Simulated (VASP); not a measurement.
# Mg5Se (R-3m) in VASP: single point with PBE+D3(BJ)

Aim: the single point of Mg5Se with PBE+D3(BJ).

All numbers are computed with VASP 6.6.1; they aren't measurements. Logs are shortened: lines on timing, memory, paths and dates and some standing lists are left out, and cuts for length are marked.

**1. The cell of the first run**

It takes space group R-3m (No. 166, trigonal). The conventional cell has a = 6.193 Å, b = 6.193 Å, c = 12.442 Å, α = 90.00°, β = 90.00°, γ = 120.00°. Mg (site symmetry 3m) has 13 Mg at 2.98 to 3.76 Å and 3 Se at 3.62 Å within 3.9 Å. Mg (site symmetry 2/m) has 2 Se at 2.74 Å and 10 Mg at 3.10 to 3.44 Å within 3.6 Å. Se (site symmetry -3m) has 12 Mg at 2.74 to 3.62 Å within 3.7 Å.

**2. Single point, PBE+D3(BJ)**

INCAR

```
SYSTEM = Mg5Se
ALGO = Normal ; EDIFF = 1E-6
ENCUT = 600 ; GGA = PE
GGA_COMPAT = .FALSE. ; ISIF = 2
ISMEAR = 0 ; IVDW = 12
LASPH = .TRUE. ; LCHARG = .FALSE.
LREAL = .FALSE. ; LWAVE = .FALSE.
NBANDS = 17 ; NELM = 120
PREC = Accurate ; SIGMA = 0.1
```

KPOINTS

```
k-points
0
G
  12 12 12
  0 0 0
```

POSCAR

```
Mg5Se
1.0
    3.0963051975      1.7876526393      4.1474315756
   -3.0963051975      1.7876526393      4.1474315756
    0.0000000000     -3.5753052786      4.1474315756
Mg Se
5 1
Direct
    0.1196714301      0.1196714301      0.1196714301
    0.8803285699      0.8803285699      0.8803285699
    0.5000000000      0.5000000000      0.0000000000
    0.0000000000      0.5000000000      0.5000000000
    0.5000000000      0.0000000000      0.5000000000
    0.5000000000      0.5000000000      0.5000000000
```

Potentials or basis: VASP PAW PBE potentials, release 64 (Mg, Se).

Run with:

```sh
$ cat potpaw_PBE.64/Mg/POTCAR potpaw_PBE.64/Se/POTCAR > POTCAR
$ mpirun -np 1 vasp_std > vasp.out
```

OUTCAR:

```text
SYSTEM = Mg5Se
   EDIFF = 1E-6
   ENCUT = 600
   GGA = PE
   ISIF = 2
   ISMEAR = 0
   IVDW = 12
   LASPH = .TRUE.
   LREAL = .FALSE.
   NELM = 120
   PREC = Accurate
 IVDW          = 12

 ion  position               nearest neighbor table
   1  0.120  0.120  0.120-   2 2.98   4 3.20   5 3.20   3 3.20   3 3.44   3 3.44   4 3.44   4 3.44
                             5 3.44   5 3.44
   2  0.880  0.880  0.880-   1 2.98   4 3.20   5 3.20   3 3.20   3 3.44   3 3.44   5 3.44   4 3.44
                             4 3.44   5 3.44
   3  0.500  0.500  0.000-   6 2.74   6 2.74   5 3.10   4 3.10   5 3.10   4 3.10   1 3.20   2 3.20
                             2 3.44   1 3.44   2 3.44   1 3.44
   4  0.000  0.500  0.500-   6 2.74   6 2.74   5 3.10   5 3.10   3 3.10   3 3.10   1 3.20   2 3.20
                             1 3.44   2 3.44   1 3.44   2 3.44
   5  0.500  0.000  0.500-   6 2.74   6 2.74   4 3.10   4 3.10   3 3.10   3 3.10   1 3.20   2 3.20
                             2 3.44   1 3.44   2 3.44   1 3.44
   6  0.500  0.500  0.500-   4 2.74   5 2.74   5 2.74   4 2.74   3 2.74   3 2.74

  LATTYP: Found a trigonal (rhomboedric) cell.
 ALAT       =     5.4757644680
 COS(alpha) =     0.3605184770

  Lattice vectors:

 A1 = (   3.0963051975,   1.7876526393,   4.1474315756)
 A2 = (  -3.0963051975,   1.7876526393,   4.1474315756)
 A3 = (   0.0000000000,  -3.5753052786,   4.1474315756)

Analysis of symmetry for initial positions (statically):
=====================================================================
 Subroutine PRICEL returns:
 Original cell was already a primitive cell.

 Routine SETGRP: Setting up the symmetry group for a
 trigonal (rhombohedral) supercell.

 Subroutine GETGRP returns: Found 12 space group operations
 (whereof 12 operations were pure point group operations)
 out of a pool of 12 trial point group operations.

The static configuration has the point symmetry D_3d.

Analysis of symmetry for dynamics (positions and initial velocities):
=====================================================================
 Subroutine PRICEL returns:
 Original cell was already a primitive cell.

 Routine SETGRP: Setting up the symmetry group for a
 trigonal (rhombohedral) supercell.

 Subroutine GETGRP returns: Found 12 space group operations
 (whereof 12 operations were pure point group operations)
 out of a pool of 12 trial point group operations.

The dynamic configuration has the point symmetry D_3d.

 Subroutine INISYM returns: Found 12 space group operations
 (whereof 12 operations are pure point group operations),
 and found     1 'primitive' translations

----------------------------------------------------------------------------------------

                                     Primitive cell

  volume of cell :     137.7391

  direct lattice vectors                    reciprocal lattice vectors
     3.096305197  1.787652639  4.147431576     0.161482789  0.093232132  0.080371027
    -3.096305197  1.787652639  4.147431576    -0.161482789  0.093232132  0.080371027
     0.000000000 -3.575305279  4.147431576     0.000000000 -0.186464264  0.080371027

  length of vectors
     5.475764468  5.475764468  5.475764468     0.203047836  0.203047836  0.203047836

  position of ions in fractional coordinates (direct lattice)
     0.119671430  0.119671430  0.119671430
     0.880328570  0.880328570  0.880328570
     0.500000000  0.500000000  1.000000000
     1.000000000  0.500000000  0.500000000
     0.500000000  1.000000000  0.500000000
     0.500000000  0.500000000  0.500000000

  ion indices of the primitive-cell ions
   primitive index   ion index
                 1           1
                 2           2
                 3           3
                 4           4
                 5           5
                 6           6

----------------------------------------------------------------------------------------

 KPOINTS: k-points

Automatic generation of k-mesh.
 Grid dimensions read from file:
 generate k-points for:   12   12   12

 Generating k-lattice:

  Cartesian coordinates                     Fractional coordinates (reciprocal lattice)
     0.013456899  0.007769344  0.006697586     0.083333333  0.000000000  0.000000000
    -0.013456899  0.007769344  0.006697586     0.000000000  0.083333333  0.000000000
     0.000000000 -0.015538689  0.006697586     0.000000000  0.000000000  0.083333333

  Length of vectors
     0.016920653  0.016920653  0.016920653

  Shift w.r.t. Gamma in fractional coordinates (k-lattice)
     0.000000000  0.000000000  0.000000000

 Subroutine IBZKPT returns following result:
 ===========================================

 Found    189 irreducible k-points:

 Following reciprocal coordinates:
            Coordinates               Weight
  0.000000  0.000000  0.000000      1.000000
  0.083333  0.000000  0.000000      6.000000
  0.166667  0.000000  0.000000      6.000000
  0.250000  0.000000  0.000000      6.000000
  0.333333  0.000000  0.000000      6.000000
  0.416667  0.000000  0.000000      6.000000
[... 16 lines left out ...]
  0.500000  0.166667 -0.000000     12.000000
 -0.416667  0.166667 -0.000000     12.000000
 [... further k-points ...]
   k-points           NKPTS =    189   k-points in BZ     NKDIM =    189   number of bands    NBANDS=     17
   number of dos      NEDOS =    301   number of ions     NIONS =      6
   total plane-waves  NPLWV = 110592
   dimension x,y,z NGX =    48 NGY =   48 NGZ =   48
   dimension x,y,z NGXF=    96 NGYF=   96 NGZF=   96
   ions per type =               5   1
   NGX,Y,Z   is equivalent  to a cutoff of  14.57, 14.57, 14.57 a.u.
   NGXF,Y,Z  is equivalent  to a cutoff of  29.15, 29.15, 29.15 a.u.
 SYSTEM =  Mg5Se
   PREC   = accura    normal or accurate (medium, high low for compatibility)
   ISTART =      0    job   : 0-new  1-cont  2-samecut
   ICHARG =      2    charge: 1-file 2-atom 10-const
   ISPIN  =      1    spin polarized calculation?
   LNONCOLLINEAR =      F non collinear calculations
   LSORBIT =      F    spin-orbit coupling
   LASPH  =      T    aspherical Exc in radial PAW
   ENCUT  =  600.0 eV  44.10 Ry    6.64 a.u.  10.94 10.94 10.94*2*pi/ulx,y,z
   NELM   =    120;   NELMIN=  2; NELMDL= -5     # of ELM steps
   EDIFF  = 0.1E-05   stopping-criterion for ELM
   LREAL  =      F    real-space projection
   EDIFFG = 0.1E-04   stopping-criterion for IOM
   NSW    =      0    number of steps for IOM
   IBRION =     -1    ionic relax: 0-MD 1-quasi-New 2-CG
   NFREE  =      0    steps in history (QN), initial steepest desc. (CG)
   ISIF   =      2    stress and relaxation
   ISYM   =      2    0-nonsym 1-usesym 2-fastsym
   POTIM  = 0.5000    time-step for ionic-motion
   TEBEG  =    0.0;   TEEND  =   0.0 temperature during run
   PSTRESS=    0.0 pullay stress
   NELECT =      16.0000    total number of electrons
   NUPDOWN=      -1.0000    fix difference up-down
   EMIN   =  10.00;   EMAX   =-10.00  energy-range for DOS
   EFERMI =   0.00;   METHOD = LEGACY
   ISMEAR =     0;   SIGMA  =   0.10  broadening in eV -4-tet -1-fermi 0-gaus
   EFERMI_NEDOS =   21; number of points for ismear=-14 and -15
   IALGO  =     38    algorithm
   IMIX   =      4    mixing-type and parameters
     AMIX     =   0.40;   BMIX     =  1.00
     AMIX_MAG =   1.60;   BMIX_MAG =  1.00
  volume/ion in A,a.u.               =      22.96       154.92
  Fermi-wavevector in a.u.,A,eV,Ry     =   0.798783  1.509482  8.681264  0.638055
  Thomas-Fermi vector in A             =   1.905761
   LORBIT       =      0    0 simple, 1 ext, 2 COOP (PROOUT), +10 PAW based schemes
   GGA     = PE    functional components
   LHFCALC =     F    Hartree Fock is set to
   AEXX    =    0.0000 exact exchange contribution
   IVDW    =    12    specifies the selected vdW correction
   LEPSILON=     F    determine dielectric tensor
   LRPA    =     F    only Hartree local field effects (RPA)
 non-spin polarized calculation
 Gauss-broadening in eV      SIGMA  =   0.10
  energy-cutoff  :      600.00
  volume of cell :      137.74
 maximum number of plane-waves:      4634
 NGX is ok and might be reduce to    48

 number of electron      16.0000000 magnetization

 Free energy of the ion-electron system (eV)
  ---------------------------------------------------
  ext. energy  EPLUGINS =         0.00000000
  ---------------------------------------------------
  free energy    TOTEN  =       -12.24275133 eV

  energy without entropy =      -12.23261701  energy(sigma->0) =      -12.23768417

 E-fermi :   3.1170     XC(G=0):  -8.6690

 val. band max:        3.0997941637   @ k =   0.2500   0.2500   0.1667
 cond. band min:       3.1175803495   @ k =   0.3333   0.3333   0.0000
 fundamental gap:      0.0177861857
 Fermi energy:         3.1170245121

 k-point     1 :       0.0000    0.0000    0.0000
  band No.  band energies     occupation
      1     -10.5982      2.00000
      2      -2.2333      2.00000
      3      -1.6100      2.00000
      4      -0.8734      2.00000
      5      -0.8734      2.00000
      6       2.5628      2.00000
[... 9 lines left out ...]
     16       8.2669      0.00000
     17       8.2669      0.00000

 k-point     2 :       0.0833    0.0000    0.0000
  band No.  band energies     occupation
      1     -10.5940      2.00000
      2      -2.3072      2.00000
      3      -1.5997      2.00000
      4      -0.8737      2.00000
      5      -0.8192      2.00000
      6       2.1436      2.00000
[... 9 lines left out ...]
     16       7.8576      0.00000
     17       8.1656      0.00000

 k-point     3 :       0.1667    0.0000    0.0000
  band No.  band energies     occupation
      1     -10.5824      2.00000
      2      -2.4779      2.00000
      3      -1.5836      2.00000
      4      -0.8739      2.00000
      5      -0.6956      2.00000
      6       1.7886      2.00000
[... 9 lines left out ...]
     16       7.1245      0.00000
     17       7.8301      0.00000

 k-point     4 :       0.2500    0.0000    0.0000
  band No.  band energies     occupation
      1     -10.5664      2.00000
      2      -2.6699      2.00000
      3      -1.5684      2.00000
      4      -0.8725      2.00000
      5      -0.5812      2.00000
      6       1.5509      2.00000
[... 9 lines left out ...]
     16       7.3829      0.00000
     17       7.6316      0.00000

 k-point     5 :       0.3333    0.0000    0.0000
  band No.  band energies     occupation
      1     -10.5503      2.00000
      2      -2.8351      2.00000
      3      -1.5497      2.00000
      4      -0.8693      2.00000
      5      -0.5311      2.00000
      6       1.4417      2.00000
[... 9 lines left out ...]
     16       7.6278      0.00000
     17       8.4245      0.00000

 k-point     6 :       0.4167    0.0000    0.0000
  band No.  band energies     occupation
      1     -10.5383      2.00000
      2      -2.9447      2.00000
      3      -1.5304      2.00000
      4      -0.8657      2.00000
      5      -0.5362      2.00000
      6       1.4139      2.00000
[... 9 lines left out ...]
     16       8.1067      0.00000
     17       8.1417      0.00000
[... 281 lines left out ...]
 k-point    21 :       0.3333    0.1667    0.0000
  band No.  band energies     occupation
      1     -10.5421      2.00000
      2      -2.8117      2.00000
      3      -1.4970      2.00000
      4      -1.2300      2.00000
      5      -0.1015      2.00000
      6       1.0813      2.00000
[... 9 lines left out ...]
     16       7.8588      0.00000
     17       8.2076      0.00000

 k-point    22 :       0.4167    0.1667   -0.0000
  band No.  band energies     occupation
      1     -10.5296      2.00000
      2      -2.8868      2.00000
      3      -1.6021      2.00000
      4      -1.2390      2.00000
      5       0.0161      2.00000
      6       1.0105      2.00000
[... 9 lines left out ...]
     16       7.6963      0.00000
     17       8.2761      0.00000

 k-point    23 :       0.5000    0.1667   -0.0000
  band No.  band energies     occupation
      1     -10.5233      2.00000
      2      -2.9017      2.00000
      3      -1.7558      2.00000
      4      -1.2069      2.00000
      5       0.0958      2.00000
      6       1.0060      2.00000
[... 9 lines left out ...]
     16       7.9495      0.00000
     17       8.6945      0.00000

 k-point    24 :      -0.4167    0.1667   -0.0000
  band No.  band energies     occupation
      1     -10.5251      2.00000
      2      -2.8488      2.00000
      3      -1.9071      2.00000
      4      -1.1574      2.00000
      5       0.1499      2.00000
      6       1.0451      2.00000
[... 9 lines left out ...]
     16       8.0183      0.00000
     17       8.5449      0.00000

 [... further k-points ...]

------------------------ aborting loop because EDIFF is reached ----------------------------------------

 Edisp (eV)   -1.77049

 E8    (eV) :    -0.7670

  FORCE on cell =-STRESS in cart. coord.  units (eV):
  Direction    XX          YY          ZZ          XY          YZ          ZX
  --------------------------------------------------------------------------------------
  -------------------------------------------------------------------------------------
  Total      -1.82312    -1.82312    -1.94381    -0.00000     0.00000     0.00000
  in kB     -21.20645   -21.20645   -22.61033    -0.00000     0.00000     0.00000
  external pressure =      -21.67 kB  Pullay stress =        0.00 kB

 VOLUME and BASIS-vectors are now :
 -----------------------------------------------------------------------------
  energy-cutoff  :      600.00
  volume of cell :      137.74
      direct lattice vectors                 reciprocal lattice vectors
     3.096305197  1.787652639  4.147431576     0.161482789  0.093232132  0.080371027
    -3.096305197  1.787652639  4.147431576    -0.161482789  0.093232132  0.080371027
     0.000000000 -3.575305279  4.147431576     0.000000000 -0.186464264  0.080371027

 POSITION                                       TOTAL-FORCE (eV/Angst)
 -----------------------------------------------------------------------------------
      0.00000      0.00000      1.48899        -0.000000      0.000000      0.007391
      0.00000      0.00000     10.95331        -0.000000     -0.000000     -0.007391
      0.00000      1.78765      4.14743        -0.000000      0.000000     -0.000000
     -1.54815     -0.89383      4.14743        -0.000000      0.000000      0.000000
      1.54815     -0.89383      4.14743         0.000000      0.000000     -0.000000
      0.00000      0.00000      6.22115        -0.000000     -0.000000      0.000000
 -----------------------------------------------------------------------------------
    total drift:                                0.000000      0.000000     -0.000000

  FREE ENERGIE OF THE ION-ELECTRON SYSTEM (eV)
  ---------------------------------------------------
  free  energy   TOTEN  =       -14.0132424792 eV

  energy  without entropy=      -14.0031081681  energy(sigma->0) =      -14.00817532
```

Run time: 12 min. Hardware: 1 thread of Oxide Virtual Turin-like, shared host; peak memory 0.68 GiB.

What came out:

| Quantity | Value |
| --- | --- |
| Free energy | -14.0132 eV |
| Pressure | -2.2 GPa |
| Largest force | 0.007 eV/Å |
| Band gap on the k mesh | zero (bands 8 and 9 overlap by 1.05 eV) |
| Dispersion energy per atom | -0.295 eV |

Forces on the atoms (eV/Å):
```
Mg   0.000  0.000  0.007
Mg   0.000  0.000 -0.007
Mg   0.000  0.000  0.000
Mg   0.000  0.000  0.000
Mg   0.000  0.000  0.000
Se   0.000  0.000  0.000
```
